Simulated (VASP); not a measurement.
A run of VASP 6.6.1 is set up as follows.

The input INCAR:

```
SYSTEM = Cu3O2
  ALGO = Normal
  EDIFF = 1E-6
  ENCUT = 820
  GGA = PS
  GGA_COMPAT = .False.
  ISIF = 2
  ISMEAR = -1
  LASPH = .True.
  LCHARG = .False.
  LREAL = .False.
  LWAVE = .False.
  NBANDS = 42
  NELM = 120
  PREC = Accurate
  SIGMA = 0.05
```

File KPOINTS:

```
k-points
0
Gamma
  8 8 8
  0 0 0
```

The input POSCAR:

```
Cu3O2
1.0
   -2.0229820000      2.0229820000      3.6368808300
    2.0229820000     -2.0229820000      3.6368808300
    2.0229820000      2.0229820000     -3.6368808300
Cu O
3 2
Direct
    0.0000000000      0.0000000000      0.0000000000
    0.7500000000      0.2500000000      0.5000000000
    0.2500000000      0.7500000000      0.5000000000
    0.5000000000      0.0000000000      0.5000000000
    0.0000000000      0.5000000000      0.5000000000
```

Potentials or basis: VASP PAW PBE potentials, release 64 (Cu_sv_GW, O).

Launch:

```sh
$ cat potpaw_PBE.64/Cu_sv_GW/POTCAR potpaw_PBE.64/O/POTCAR > POTCAR
$ mpirun -np 1 vasp_std > vasp.out
```

Task: What does it give for the pressure?

Result: -4.9 GPa.

Task: Predict the band gap on the k mesh.

Result: Zero (an odd number of electrons rules out a gap without spin polarisation).

Stress tensor (GPa, compression positive):
```
-4.92  0.00  0.00
 0.00 -4.92  0.00
 0.00  0.00 -4.83
```

Caveat: the cell stands under tension; the PAW data sets were made with another functional, which shifts forces and pressure a little. With open d or f shells a metallic result of PBEsol can be an artefact of self-interaction; +U or a hybrid may open a gap.

The PBEsol single point behind this (5 atoms in its input) needed 5.8 min on one MPI rank of AMD EPYC 9R45 (Zen 5). The host was shared with other jobs, which can slow a run.
